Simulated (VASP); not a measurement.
# C (a cell with a defect) in VASP: further runs

Aim: see how the results for C (a cell with a defect) move with the level of theory and the settings. Levels: PBEsol, HSE06. Tasks: single point.

All numbers are computed with VASP 6.6.1; they aren't measurements. Logs are shortened: lines on timing, memory, paths and dates and some standing lists are left out, and cuts for length are marked.

## 1. The cell of the first run

The cell holds a defect, 62 atoms: a = 7.108 Å, b = 7.108 Å, c = 7.108 Å, α = 90.00°, β = 90.00°, γ = 90.00°.

## 2. Single point, PBEsol, collinear spin

File INCAR:

```
SYSTEM = C
PREC = Accurate
ENCUT = 520
EDIFF = 1E-6
ISMEAR = -1
SIGMA = 0.05
LREAL = Auto
LASPH = .TRUE.
NELM = 200
ALGO = Normal
ISIF = 2
LWAVE = .FALSE.
LCHARG = .FALSE.
ISPIN = 2
MAGMOM = 0 0 0 0 0 0 0 0 0 0 0 0 0 0 0 0 0 0 0 0 0 0.333 0 0.333 0 0 0 0 0 0 0 0 0 0 0 0 0 0.333 0 0 0.333 0 0 0 0 0 0 0 0 0 0 0 0 0.333 0 0 0 0 0.333 0 0 0
LORBIT = 11
GGA = PS
NBANDS = 165
GGA_COMPAT = .FALSE.
```

File KPOINTS:

```
Automatic mesh
0
G
  1 1 1
  0 0 0
```

File POSCAR:

```
C
1.0
    7.1076060000      0.0000000000      0.0000000000
    0.0000000000      7.1076060000      0.0000000000
    0.0000000000      0.0000000000      7.1076060000
C
62
Direct
    0.0000230000      0.9994580000      0.9997270000
    0.0004510000      0.9998910000      0.5001540000
    0.0004480000      0.4998840000      0.0001570000
    0.9997240000      0.4998030000      0.5000690000
    0.5004560000      0.9998680000      0.0001360000
    0.5003590000      0.9991750000      0.5000470000
    0.5003510000      0.4997810000      0.9994470000
    0.1251070000      0.1245500000      0.1248230000
    0.1246990000      0.1241170000      0.6243920000
    0.1246990000      0.6241220000      0.1243930000
    0.1253730000      0.6242300000      0.6245030000
    0.6246970000      0.1241210000      0.1243810000
    0.6247760000      0.1248380000      0.6244900000
    0.6247810000      0.6242230000      0.1250960000
    0.2504140000      0.2498550000      0.9998230000
    0.2510860000      0.2505330000      0.4998270000
    0.2497490000      0.7497940000      0.0001500000
    0.2529100000      0.7462430000      0.5000520000
    0.7503560000      0.2491670000      0.0001700000
    0.7468020000      0.2523800000      0.5000590000
    0.7494630000      0.7488910000      0.9999160000
    0.7579310000      0.7574490000      0.4938080000
    0.3756880000      0.3751180000      0.1246480000
    0.3671630000      0.3666790000      0.6307030000
    0.3747690000      0.8748160000      0.1243780000
    0.3783970000      0.8715790000      0.6244620000
    0.8753940000      0.3742130000      0.1243820000
    0.8721890000      0.3777880000      0.6244960000
    0.8747180000      0.8741620000      0.1247290000
    0.8740510000      0.8735070000      0.6247180000
    0.2504160000      0.9995520000      0.2501270000
    0.2497610000      0.9998650000      0.7500730000
    0.2510950000      0.4995520000      0.2508110000
    0.2528950000      0.4997760000      0.7465260000
    0.7503610000      0.9999130000      0.2494290000
    0.7494570000      0.9996430000      0.7491570000
    0.7468070000      0.4998000000      0.2526350000
    0.7579040000      0.4935650000      0.7577040000
    0.3756890000      0.1243790000      0.3753890000
    0.3747710000      0.1241040000      0.8750870000
    0.3671840000      0.6304320000      0.3669610000
    0.3783620000      0.6241870000      0.8718840000
    0.8753970000      0.1241240000      0.3744790000
    0.8747100000      0.1244590000      0.8744300000
    0.8722050000      0.6242310000      0.3780430000
    0.8740450000      0.6244560000      0.8737690000
    0.0001080000      0.2498580000      0.2501230000
    0.0004520000      0.2491880000      0.7500790000
    0.0004620000      0.7498070000      0.2494560000
    0.0001780000      0.7488890000      0.7491550000
    0.5001240000      0.2505190000      0.2507800000
    0.5003510000      0.2523800000      0.7464990000
    0.5003630000      0.7462300000      0.2526490000
    0.4942550000      0.7572740000      0.7576030000
    0.1249240000      0.3751170000      0.3753900000
    0.1246610000      0.3742160000      0.8751140000
    0.1246730000      0.8748410000      0.3744880000
    0.1250180000      0.8741380000      0.8744160000
    0.6310320000      0.3666160000      0.3668700000
    0.6247920000      0.3777440000      0.8719360000
    0.6247990000      0.8716800000      0.3780040000
    0.6250470000      0.8734590000      0.8737360000
```

Potentials or basis: VASP PAW PBE potentials, release 64 (C).

Run with:

```bash
$ cat potpaw_PBE.64/C/POTCAR > POTCAR
$ mpirun -np 1 vasp_gam > vasp.out
```

OUTCAR:

```text
SYSTEM = C
   PREC = Accurate
   ENCUT = 520
   EDIFF = 1E-6
   ISMEAR = -1
   LREAL = Auto
   LASPH = .TRUE.
   NELM = 200
   ISIF = 2
   ISPIN = 2
   LORBIT = 11
   GGA = PS

 ion  position               nearest neighbor table
   1  0.000  0.999  1.000-   8 1.54  29 1.54  44 1.54  58 1.54
   2  0.000  1.000  0.500-   9 1.53  57 1.54  43 1.54  30 1.55
   3  0.000  0.500  0.000-  10 1.53  56 1.54  27 1.54  46 1.55
   4  1.000  0.500  0.500-  45 1.53  28 1.53  11 1.54  55 1.54
   5  0.500  1.000  0.000-  12 1.53  40 1.54  25 1.54  62 1.55
   6  0.500  0.999  0.500-  26 1.53  61 1.53  13 1.54  39 1.54
[... 42 lines left out ...]
  49  0.000  0.750  0.249-  57 1.54  29 1.54  10 1.54  45 1.57
  50  0.000  0.749  0.749-  11 1.54  46 1.54  30 1.54  58 1.54
  51  0.500  0.251  0.251-  59 1.49  23 1.54  39 1.54  12 1.55
  52  0.500  0.252  0.746-  24 1.49  13 1.53  60 1.54  40 1.57
  53  0.500  0.746  0.253-  41 1.49  14 1.53  61 1.54  25 1.57
  54  0.494  0.757  0.758-  62 1.49  42 1.49  26 1.49
  55  0.125  0.375  0.375-   4 1.54  16 1.54  33 1.54  47 1.54
  56  0.125  0.374  0.875-  48 1.54  15 1.54   3 1.54  34 1.57
  57  0.125  0.875  0.374-  49 1.54  31 1.54   2 1.54  18 1.57
  58  0.125  0.874  0.874-  17 1.54  32 1.54  50 1.54   1 1.54
  59  0.631  0.367  0.367-  51 1.49  37 1.49  20 1.49
  60  0.625  0.378  0.872-  38 1.49   7 1.53  52 1.54  19 1.57
  61  0.625  0.872  0.378-  22 1.49   6 1.53  53 1.54  35 1.57
  62  0.625  0.873  0.874-  54 1.49  21 1.54  36 1.54   5 1.55

  LATTYP: Found a simple cubic cell.
 ALAT       =     7.1076060000

  Lattice vectors:

 A1 = (   7.1076060000,   0.0000000000,   0.0000000000)
 A2 = (   0.0000000000,   7.1076060000,   0.0000000000)
 A3 = (   0.0000000000,   0.0000000000,   7.1076060000)

Analysis of symmetry for initial positions (statically):
=====================================================================
 Subroutine PRICEL returns:
 Original cell was already a primitive cell.

 Routine SETGRP: Setting up the symmetry group for a
 simple cubic supercell.

 Subroutine GETGRP returns: Found  1 space group operations
 (whereof  1 operations were pure point group operations)
 out of a pool of 48 trial point group operations.

The static configuration has the point symmetry C_1 .

Analysis of symmetry for dynamics (positions and initial velocities):
=====================================================================
 Subroutine PRICEL returns:
 Original cell was already a primitive cell.

 Routine SETGRP: Setting up the symmetry group for a
 simple cubic supercell.

 Subroutine GETGRP returns: Found  1 space group operations
 (whereof  1 operations were pure point group operations)
 out of a pool of 48 trial point group operations.

The dynamic configuration has the point symmetry C_1 .

Analysis of structural, dynamic, and magnetic symmetry:
=====================================================================
 Subroutine PRICEL returns:
 Original cell was already a primitive cell.

 Routine SETGRP: Setting up the symmetry group for a
 simple cubic supercell.

 Subroutine GETGRP returns: Found  1 space group operations
 (whereof  1 operations were pure point group operations)
 out of a pool of 48 trial point group operations.

The overall configuration has the point symmetry C_1 .

 Subroutine INISYM returns: Found  1 space group operations
 (whereof  1 operations are pure point group operations),
 and found     1 'primitive' translations

----------------------------------------------------------------------------------------

                                     Primitive cell

  volume of cell :     359.0625

  direct lattice vectors                    reciprocal lattice vectors
     7.107606000  0.000000000  0.000000000     0.140694349  0.000000000  0.000000000
     0.000000000  7.107606000  0.000000000     0.000000000  0.140694349  0.000000000
[... 176 lines left out ...]
   LNONCOLLINEAR =      F non collinear calculations
   LSORBIT =      F    spin-orbit coupling
   LASPH  =      T    aspherical Exc in radial PAW
[... 42 lines left out ...]
  ---------------------------------------------------
  free energy    TOTEN  =      -583.88747254 eV

  energy without entropy =     -583.88539554  energy(sigma->0) =     -583.88643404

 E-fermi :  10.4818     XC(G=0): -13.2849

 val. band max:       10.1526675765   @ k =   0.0000   0.0000   0.0000
 cond. band min:      10.8109771108   @ k =   0.0000   0.0000   0.0000
 fundamental gap:      0.6583095343
 Fermi energy:        10.4817736275

 spin component 1

 k-point     1 :       0.0000    0.0000    0.0000
  band No.  band energies     occupation
      1     -12.1962      1.00000
      2     -10.0058      1.00000
      3     -10.0056      1.00000
      4     -10.0029      1.00000
      5     -10.0024      1.00000
      6      -9.8207      1.00000
[... 128 lines left out ...]
    135      14.3070      0.00000
    136      14.3813      0.00000
 Fermi energy:        10.4817736275

 spin component 2

 k-point     1 :       0.0000    0.0000    0.0000
  band No.  band energies     occupation
      1     -12.1670      1.00000
      2      -9.9827      1.00000
      3      -9.9824      1.00000
      4      -9.9597      1.00000
      5      -9.9591      1.00000
      6      -9.7946      1.00000
[... 128 lines left out ...]
    135      14.3398      0.00000
    136      14.4220      0.00000
 [bands above 136 left out]

------------------------ aborting loop because EDIFF is reached ----------------------------------------

  FORCE on cell =-STRESS in cart. coord.  units (eV):
  Direction    XX          YY          ZZ          XY          YZ          ZX
  --------------------------------------------------------------------------------------
  -------------------------------------------------------------------------------------
  Total        3.6538473      3.6246649      3.6360668      1.4002460      1.3751939      1.4198708
  in kB       16.3038790     16.1736635     16.2245401      6.2480554      6.1362705      6.3356235
  external PRESSURE =      16.2340275 kB  Pullay stress =       0.0000000 kB

 VOLUME and BASIS-vectors are now :
 -----------------------------------------------------------------------------
  energy-cutoff  :      520.00
  volume of cell :      359.06
      direct lattice vectors                 reciprocal lattice vectors
     7.107606000  0.000000000  0.000000000     0.140694349  0.000000000  0.000000000
     0.000000000  7.107606000  0.000000000     0.000000000  0.140694349  0.000000000
     0.000000000  0.000000000  7.107606000     0.000000000  0.000000000  0.140694349

 POSITION                                       TOTAL-FORCE (eV/Angst)
 -----------------------------------------------------------------------------------
      0.00016      7.10375      7.10567         0.061376      0.067644      0.062971
      0.00321      7.10683      3.55490         0.290139      0.297458      0.011329
      0.00318      3.55298      0.00112         0.289528      0.015932      0.294203
      7.10564      3.55240      3.55429         0.042394      0.077348      0.080833
      3.55704      7.10667      0.00097         0.008542      0.294814      0.293324
      3.55635      7.10174      3.55414         0.078405      0.053450      0.080574
[... 54 lines left out ...]
      4.44083      6.19556      2.68670        -0.160083     -0.034796     -0.094219
      4.44259      6.20820      6.21017        -0.054295     -0.311630     -0.307230
 -----------------------------------------------------------------------------------
    total drift:                               -0.044224      0.030434     -0.008433

  FREE ENERGIE OF THE ION-ELECTRON SYSTEM (eV)
  ---------------------------------------------------
  free  energy   TOTEN  =      -583.8874725423 eV

  energy  without entropy=     -583.8853955430  energy(sigma->0) =     -583.88643404

 total charge

# of ion       s       p       d       tot
------------------------------------------
    1        0.821   1.759   0.000   2.580
    2        0.828   1.752   0.000   2.579
    3        0.828   1.752   0.000   2.579
    4        0.821   1.767   0.000   2.588
    5        0.828   1.751   0.000   2.579
    6        0.821   1.768   0.000   2.588
[... 54 lines left out ...]
   61        0.822   1.757   0.000   2.579
   62        0.822   1.769   0.000   2.591
--------------------------------------------------
tot         51.090 108.530   0.000 159.620

 magnetization (x)

# of ion       s       p       d       tot
------------------------------------------
    1       -0.000  -0.002   0.000  -0.002
    2        0.002   0.010   0.000   0.012
    3        0.002   0.010   0.000   0.012
    4       -0.000   0.003   0.000   0.003
    5        0.002   0.010   0.000   0.012
    6       -0.000   0.003   0.000   0.003
[... 54 lines left out ...]
   61       -0.001   0.000   0.000  -0.000
   62       -0.001  -0.007   0.000  -0.008
--------------------------------------------------
tot          0.155   1.064   0.000   1.219
```

It took 6 min on 1 thread of Intel Xeon 8259CL, shared host; peak memory 0.45 GiB.

Results:

| Item | Value |
| --- | --- |
| Free energy | -583.8875 eV |
| Pressure | 1.6 GPa |
| Largest force | 0.457 eV/Å |
| Band gap on the k mesh | 0.66 eV |
| Net moment | 1.99 μB per cell |
| Site moments | C -0.00, +0.01, +0.00, -0.01, +0.17 (each value once) μB |
| Valence electrons inside the program's atomic spheres | C 2.58, 2.59, 2.57, 2.53 (each value once) |

Forces in eV/Å, atoms in the order of the input:
```
C    0.061  0.068  0.063
C    0.290  0.297  0.011
C    0.290  0.016  0.294
C    0.042  0.077  0.081
C    0.009  0.295  0.293
C    0.078  0.053  0.081
C    0.077  0.082  0.051
C   -0.062 -0.062 -0.063
C   -0.300 -0.299 -0.019
C   -0.300 -0.019 -0.301
C   -0.048 -0.084 -0.084
C   -0.023 -0.302 -0.303
C   -0.082 -0.048 -0.084
C   -0.084 -0.084 -0.046
C    0.080  0.076  0.088
C    0.318  0.319  0.059
C    0.098  0.068  0.039
C    0.039  0.098  0.160
C    0.078  0.094  0.036
C    0.102  0.032  0.154
C    0.033  0.035  0.124
C    0.188  0.170  0.063
C   -0.034 -0.032 -0.128
C   -0.183 -0.193 -0.059
C   -0.068 -0.093 -0.038
C   -0.105 -0.025 -0.149
C   -0.096 -0.069 -0.039
C   -0.033 -0.095 -0.151
C   -0.077 -0.075 -0.083
C   -0.315 -0.311 -0.056
C    0.079  0.090  0.077
C    0.095  0.037  0.068
C    0.320  0.062  0.319
C    0.041  0.160  0.098
C    0.077  0.040  0.096
C    0.034  0.125  0.032
C    0.102  0.151  0.035
C    0.190  0.062  0.170
C   -0.033 -0.131 -0.028
C   -0.066 -0.041 -0.091
C   -0.184 -0.064 -0.198
C   -0.102 -0.151 -0.027
C   -0.094 -0.043 -0.067
C   -0.074 -0.083 -0.078
C   -0.036 -0.151 -0.096
C   -0.314 -0.056 -0.311
C    0.089  0.075  0.080
C    0.038  0.090  0.071
C    0.035  0.069  0.092
C    0.124  0.033  0.036
C    0.060  0.319  0.322
C    0.154  0.033  0.098
C    0.150  0.099  0.033
C    0.052  0.187  0.176
C   -0.125 -0.032 -0.035
C   -0.033 -0.073 -0.098
C   -0.035 -0.099 -0.074
C   -0.082 -0.072 -0.075
C   -0.062 -0.183 -0.183
C   -0.162 -0.095 -0.032
C   -0.160 -0.035 -0.094
C   -0.054 -0.312 -0.307
```

Caveat: the k points lie up to 0.88 Å⁻¹ apart, too coarse for converged energies, forces and pressures; the PAW data sets were made with another functional, which shifts forces and pressure a little.

(Part 1 of 2 ends here.)
